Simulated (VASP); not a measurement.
# Ga2SbP (P-4m2) in VASP: a series of runs

The runs below take Ga2SbP through single point, with r2SCAN.

Everything below comes from runs of VASP 6.6.1. Logs are shortened: lines on timing, memory, paths and dates and some standing lists are left out, and cuts for length are marked.

## (1) The cell of the first run

Symmetry: P-4m2, No. 115, tetragonal system. The conventional cell has a = 4.100 Å, b = 4.100 Å, c = 11.558 Å, α = 90.00°, β = 90.00°, γ = 90.00°. Within 3.2 Å of P (site symmetry 2mm) lie 4 Ga at 2.42 Å. Ga (site symmetry -4m2) has 4 P at 2.42 Å within 3.2 Å. Ga (site symmetry 2mm) has 2 P at 2.42 Å and 2 Sb at 2.60 Å within 3.2 Å. Within 3.4 Å of Ga (site symmetry -4m2) lie 4 Sb at 2.60 Å. Sb (site symmetry 2mm) has 4 Ga at 2.60 Å within 3.4 Å.

## (2) Single point, r2SCAN

POSCAR

```
Ga2SbP
1.0
    4.1004999376      0.0000000000      0.0000000000
    0.0000000000      4.1004999376      0.0000000000
    0.0000000000      0.0000000000     11.5583976816
P Ga Sb
2 4 2
Direct
    0.5000000000      0.0000000000      0.1114562508
    0.0000000000      0.5000000000      0.8885437492
    0.5000000000      0.5000000000      0.0000000000
    0.0000000000      0.0000000000      0.7766587209
    0.5000000000      0.5000000000      0.5000000000
    0.0000000000      0.0000000000      0.2233412791
    0.5000000000      0.0000000000      0.6378707674
    0.0000000000      0.5000000000      0.3621292326
```

INCAR.step1

```
SYSTEM = Ga2SbP
ALGO     = Normal         ! electronic algorithm
EDIFF    = 1E-4           ! SCF threshold, eV
ENCUT    = 520            ! plane-wave cutoff, eV
GGA      = PE             ! functional
ISMEAR   = -1             ! smearing method
LASPH    = .TRUE.         ! aspherical terms in the spheres
LCHARG   = .FALSE.        ! write CHGCAR
LREAL    = .FALSE.        ! projectors in reciprocal space
LWAVE    = .TRUE.         ! write WAVECAR
NBANDS   = 46             ! bands
NELM     = 100            ! most SCF steps
PREC     = Accurate       ! precision mode
SIGMA    = 0.02           ! smearing width, eV
```

INCAR.step2

```
SYSTEM = Ga2SbP
ALGO     = Normal         ! electronic algorithm
EDIFF    = 1E-6           ! SCF threshold, eV
ENCUT    = 520            ! plane-wave cutoff, eV
ISIF     = 2              ! what is computed and relaxed
ISMEAR   = -1             ! smearing method
ISTART   = 1            
LASPH    = .TRUE.         ! aspherical terms in the spheres
LCHARG   = .TRUE.         ! write CHGCAR
LELF     = .TRUE.         ! ELF
LMIXTAU  = .TRUE.       
LREAL    = .FALSE.        ! projectors in reciprocal space
LVHAR    = .TRUE.       
LWAVE    = .FALSE.        ! write WAVECAR
METAGGA  = R2SCAN         ! meta-GGA
NBANDS   = 46             ! bands
NELM     = 100            ! most SCF steps
PREC     = Accurate       ! precision mode
SIGMA    = 0.02           ! smearing width, eV
```

KPOINTS

```
k-points
0
G
  6 6 2
  0 0 0
```

Potentials or basis: VASP PAW PBE potentials, release 64 (P, Ga_d, Sb).

Command:

```sh
> cat potpaw_PBE.64/P/POTCAR potpaw_PBE.64/Ga_d/POTCAR potpaw_PBE.64/Sb/POTCAR > POTCAR
> cp INCAR.step1 INCAR
> mpirun -np 1 vasp_std > vasp.out
> cp INCAR.step2 INCAR
> mpirun -np 1 vasp_std > vasp.out
```

OUTCAR:

```text
SYSTEM = Ga2SbP
   EDIFF = 1E-6
   ENCUT = 520
   ISIF = 2
   ISMEAR = -1
   ISTART = 1
   LASPH = .TRUE.
   LREAL = .FALSE.
   METAGGA = R2SCAN
   NELM = 100
   PREC = Accurate

 ion  position               nearest neighbor table
   1  0.500  0.000  0.111-   3 2.42   3 2.42   6 2.42   6 2.42
   2  0.000  0.500  0.889-   3 2.42   3 2.42   4 2.42   4 2.42
   3  0.500  0.500  0.000-   1 2.42   2 2.42   1 2.42   2 2.42
   4  0.000  0.000  0.777-   2 2.42   2 2.42   7 2.60   7 2.60
   5  0.500  0.500  0.500-   7 2.60   8 2.60   7 2.60   8 2.60
   6  0.000  0.000  0.223-   1 2.42   1 2.42   8 2.60   8 2.60
   7  0.500  0.000  0.638-   5 2.60   5 2.60   4 2.60   4 2.60
   8  0.000  0.500  0.362-   5 2.60   5 2.60   6 2.60   6 2.60

  LATTYP: Found a simple tetragonal cell.
 ALAT       =     4.1004999376
 C/A-ratio  =     2.8187776753

  Lattice vectors:

 A1 = (   4.1004999376,   0.0000000000,   0.0000000000)
 A2 = (   0.0000000000,   4.1004999376,   0.0000000000)
 A3 = (   0.0000000000,   0.0000000000,  11.5583976816)

Analysis of symmetry for initial positions (statically):
=====================================================================
 Subroutine PRICEL returns:
 Original cell was already a primitive cell.

 Routine SETGRP: Setting up the symmetry group for a
 simple tetragonal supercell.

 Subroutine GETGRP returns: Found  8 space group operations
 (whereof  8 operations were pure point group operations)
 out of a pool of 16 trial point group operations.

The static configuration has the point symmetry D_2d.

Analysis of symmetry for dynamics (positions and initial velocities):
=====================================================================
 Subroutine PRICEL returns:
 Original cell was already a primitive cell.

 Routine SETGRP: Setting up the symmetry group for a
 simple tetragonal supercell.

 Subroutine GETGRP returns: Found  8 space group operations
 (whereof  8 operations were pure point group operations)
 out of a pool of 16 trial point group operations.

The dynamic configuration has the point symmetry D_2d.

 Subroutine INISYM returns: Found  8 space group operations
 (whereof  8 operations are pure point group operations),
 and found     1 'primitive' translations

----------------------------------------------------------------------------------------

                                     Primitive cell

  volume of cell :     194.3441

  direct lattice vectors                    reciprocal lattice vectors
     4.100499938  0.000000000  0.000000000     0.243872702  0.000000000  0.000000000
     0.000000000  4.100499938  0.000000000     0.000000000  0.243872702  0.000000000
     0.000000000  0.000000000 11.558397682     0.000000000  0.000000000  0.086517182

  length of vectors
     4.100499938  4.100499938 11.558397682     0.243872702  0.243872702  0.086517182

  position of ions in fractional coordinates (direct lattice)
     0.500000000  0.000000000  0.111456251
     0.000000000  0.500000000  0.888543749
     0.500000000  0.500000000  0.000000000
     0.000000000  0.000000000  0.776658721
     0.500000000  0.500000000  0.500000000
     0.000000000  0.000000000  0.223341279
     0.500000000  0.000000000  0.637870767
     0.000000000  0.500000000  0.362129233

  ion indices of the primitive-cell ions
   primitive index   ion index
                 1           1
                 2           2
                 3           3
                 4           4
                 5           5
                 6           6
                 7           7
                 8           8

----------------------------------------------------------------------------------------

 KPOINTS: k-points

Automatic generation of k-mesh.
 Grid dimensions read from file:
 generate k-points for:    6    6    2

 Generating k-lattice:

  Cartesian coordinates                     Fractional coordinates (reciprocal lattice)
     0.040645450  0.000000000  0.000000000     0.166666667  0.000000000  0.000000000
     0.000000000  0.040645450  0.000000000     0.000000000  0.166666667  0.000000000
     0.000000000  0.000000000  0.043258591     0.000000000  0.000000000  0.500000000

  Length of vectors
     0.040645450  0.040645450  0.043258591

  Shift w.r.t. Gamma in fractional coordinates (k-lattice)
     0.000000000  0.000000000  0.000000000

 Subroutine IBZKPT returns following result:
 ===========================================

 Found     20 irreducible k-points:

 Following reciprocal coordinates:
            Coordinates               Weight
  0.000000  0.000000  0.000000      1.000000
  0.166667  0.000000  0.000000      4.000000
  0.333333  0.000000  0.000000      4.000000
  0.500000  0.000000  0.000000      2.000000
  0.166667  0.166667  0.000000      4.000000
  0.333333  0.166667  0.000000      8.000000
[... 12 lines left out ...]
  0.500000  0.333333  0.500000      4.000000
  0.500000  0.500000  0.500000      1.000000
   k-points           NKPTS =     20   k-points in BZ     NKDIM =     20   number of bands    NBANDS=     46
   number of dos      NEDOS =    301   number of ions     NIONS =      8
   total plane-waves  NPLWV =  81000
   dimension x,y,z NGX =    30 NGY =   30 NGZ =   90
   dimension x,y,z NGXF=    60 NGYF=   60 NGZF=  180
   ions per type =               2   4   2
   NGX,Y,Z   is equivalent  to a cutoff of  12.16, 12.16, 12.94 a.u.
   NGXF,Y,Z  is equivalent  to a cutoff of  24.33, 24.33, 25.89 a.u.
 SYSTEM =  Ga2SbP
   PREC   = accura    normal or accurate (medium, high low for compatibility)
   ISTART =      1    job   : 0-new  1-cont  2-samecut
   ICHARG =      0    charge: 1-file 2-atom 10-const
   ISPIN  =      1    spin polarized calculation?
   LNONCOLLINEAR =      F non collinear calculations
   LSORBIT =      F    spin-orbit coupling
   LASPH  =      T    aspherical Exc in radial PAW
   ENCUT  =  520.0 eV  38.22 Ry    6.18 a.u.   7.62  7.62 21.49*2*pi/ulx,y,z
   NELM   =    100;   NELMIN=  2; NELMDL=  0     # of ELM steps
   EDIFF  = 0.1E-05   stopping-criterion for ELM
   LREAL  =      F    real-space projection
[... 7 lines left out ...]
   TEBEG  =    0.0;   TEEND  =   0.0 temperature during run
   PSTRESS=    0.0 pullay stress
   NELECT =      72.0000    total number of electrons
   NUPDOWN=      -1.0000    fix difference up-down
   EMIN   =  10.00;   EMAX   =-10.00  energy-range for DOS
   EFERMI =   0.00;   METHOD = LEGACY
   ISMEAR =    -1;   SIGMA  =   0.02  broadening in eV -4-tet -1-fermi 0-gaus
   EFERMI_NEDOS =   21; number of points for ismear=-14 and -15
   IALGO  =     38    algorithm
   IMIX   =      4    mixing-type and parameters
     AMIX     =   0.40;   BMIX     =  1.00
     AMIX_MAG =   1.60;   BMIX_MAG =  1.00
  volume/ion in A,a.u.               =      24.29       163.94
  Fermi-wavevector in a.u.,A,eV,Ry     =   1.175787  2.221915 18.809709  1.382475
  Thomas-Fermi vector in A             =   2.312162
   LORBIT       =      0    0 simple, 1 ext, 2 COOP (PROOUT), +10 PAW based schemes
   METAGGA = R2SCAN    functional components
   LHFCALC =     F    Hartree Fock is set to
   AEXX    =    0.0000 exact exchange contribution
   IVDW    =     0    specifies the selected vdW correction
   LEPSILON=     F    determine dielectric tensor
   LRPA    =     F    only Hartree local field effects (RPA)
 non-spin polarized calculation
  energy-cutoff  :      520.00
  volume of cell :      194.34
 maximum number of plane-waves:      5262
   NGX = 15   NGY = 15   NGZ = 43

 number of electron      72.0000055 magnetization

 Free energy of the ion-electron system (eV)
  ---------------------------------------------------
  ext. energy  EPLUGINS =         0.00000000
  ---------------------------------------------------
  free energy    TOTEN  =      -117.54188397 eV

  energy without entropy =     -117.54188396  energy(sigma->0) =     -117.54188396

 E-fermi :   5.1990     XC(G=0): -10.1116

 val. band max:        4.8805825488   @ k =   0.0000   0.0000   0.0000
 cond. band min:       5.5028446769   @ k =   0.0000   0.0000   0.0000
 fundamental gap:      0.6222621281
 Fermi energy:         5.1989707198

 k-point     1 :       0.0000    0.0000    0.0000
  band No.  band energies     occupation
      1     -10.8490      2.00000
      2     -10.7800      2.00000
      3     -10.7800      2.00000
      4     -10.7409      2.00000
      5     -10.7192      2.00000
      6     -10.7014      2.00000
[... 38 lines left out ...]
     45       8.2697      0.00000
     46       8.6804      0.00000

 k-point     2 :       0.1667    0.0000    0.0000
  band No.  band energies     occupation
      1     -10.8452      2.00000
      2     -10.7917      2.00000
      3     -10.7793      2.00000
      4     -10.7366      2.00000
      5     -10.7113      2.00000
      6     -10.6979      2.00000
[... 38 lines left out ...]
     45       8.8890      0.00000
     46       9.3709      0.00000

 k-point     3 :       0.3333    0.0000    0.0000
  band No.  band energies     occupation
      1     -10.8413      2.00000
      2     -10.8085      2.00000
      3     -10.7779      2.00000
      4     -10.7296      2.00000
      5     -10.7055      2.00000
      6     -10.6921      2.00000
[... 38 lines left out ...]
     45       9.5598      0.00000
     46       9.5756      0.00000

 k-point     4 :       0.5000    0.0000    0.0000
  band No.  band energies     occupation
      1     -10.8422      2.00000
      2     -10.8138      2.00000
      3     -10.7773      2.00000
      4     -10.7267      2.00000
      5     -10.7075      2.00000
      6     -10.6957      2.00000
[... 724 lines left out ...]
     45      10.0741      0.00000
     46      10.4632      0.00000

 k-point    19 :       0.5000    0.3333    0.5000
  band No.  band energies     occupation
      1     -10.8488      2.00000
      2     -10.8430      2.00000
      3     -10.7456      2.00000
      4     -10.7225      2.00000
      5     -10.7090      2.00000
      6     -10.7051      2.00000
[... 38 lines left out ...]
     45      11.0257      0.00000
     46      11.1623      0.00000

 k-point    20 :       0.5000    0.5000    0.5000
  band No.  band energies     occupation
      1     -10.8513      2.00000
      2     -10.8513      2.00000
      3     -10.7358      2.00000
      4     -10.7210      2.00000
      5     -10.7101      2.00000
      6     -10.7101      2.00000
[... 38 lines left out ...]
     45      12.1969      0.00000
     46      12.4689      0.00000

------------------------ aborting loop because EDIFF is reached ----------------------------------------

  FORCE on cell =-STRESS in cart. coord.  units (eV):
  Direction    XX          YY          ZZ          XY          YZ          ZX
  --------------------------------------------------------------------------------------
  -------------------------------------------------------------------------------------
  Total        0.0970491      0.0970491      0.1021565      0.0000000      0.0000000      0.0000000
  in kB        0.8000751      0.8000751      0.8421806      0.0000000      0.0000000      0.0000000
  external PRESSURE =       0.8141103 kB  Pullay stress =       0.0000000 kB

 VOLUME and BASIS-vectors are now :
 -----------------------------------------------------------------------------
  energy-cutoff  :      520.00
  volume of cell :      194.34
      direct lattice vectors                 reciprocal lattice vectors
     4.100499938  0.000000000  0.000000000     0.243872702  0.000000000  0.000000000
     0.000000000  4.100499938  0.000000000     0.000000000  0.243872702  0.000000000
     0.000000000  0.000000000 11.558397682     0.000000000  0.000000000  0.086517182

 POSITION                                       TOTAL-FORCE (eV/Angst)
 -----------------------------------------------------------------------------------
      2.05025      0.00000      1.28826         0.000000      0.000000     -0.003103
      0.00000      2.05025     10.27014         0.000000      0.000000      0.003103
      2.05025      2.05025      0.00000         0.000000     -0.000000     -0.000000
      0.00000      0.00000      8.97693         0.000000      0.000000      0.016119
      2.05025      2.05025      5.77920         0.000000     -0.000000     -0.000000
      0.00000      0.00000      2.58147         0.000000      0.000000     -0.016119
      2.05025      0.00000      7.37276         0.000000      0.000000      0.006093
      0.00000      2.05025      4.18563         0.000000      0.000000     -0.006093
 -----------------------------------------------------------------------------------
    total drift:                                0.000000      0.000000     -0.000000

  FREE ENERGIE OF THE ION-ELECTRON SYSTEM (eV)
  ---------------------------------------------------
  free  energy   TOTEN  =      -117.5418839673 eV

  energy  without entropy=     -117.5418839627  energy(sigma->0) =     -117.54188396
```

Run time: 4.7 min. Hardware: 1 thread of AMD EPYC 9R45 (Zen 5), shared host; peak memory 0.36 GiB.

Results:

```
Free energy            : -117.5419 eV
Pressure               : 0.1 GPa
Largest force          : 0.016 eV/Å
Band gap on the k mesh : 0.62 eV
```

Forces in eV/Å, atoms in the order of the input:
```
P    0.000  0.000 -0.003
P    0.000  0.000  0.003
Ga   0.000  0.000  0.000
Ga   0.000  0.000  0.016
Ga   0.000  0.000  0.000
Ga   0.000  0.000 -0.016
Sb   0.000  0.000  0.006
Sb   0.000  0.000 -0.006
```

Caveat: semilocal functionals underestimate gaps, and a narrow one can read as zero; the PAW data sets were made with another functional, which shifts forces and pressure a little; spin-orbit coupling is left out, which moves the levels of the heavy elements. A k mesh can miss the band edges.

(Part 1 of 2 ends here.)
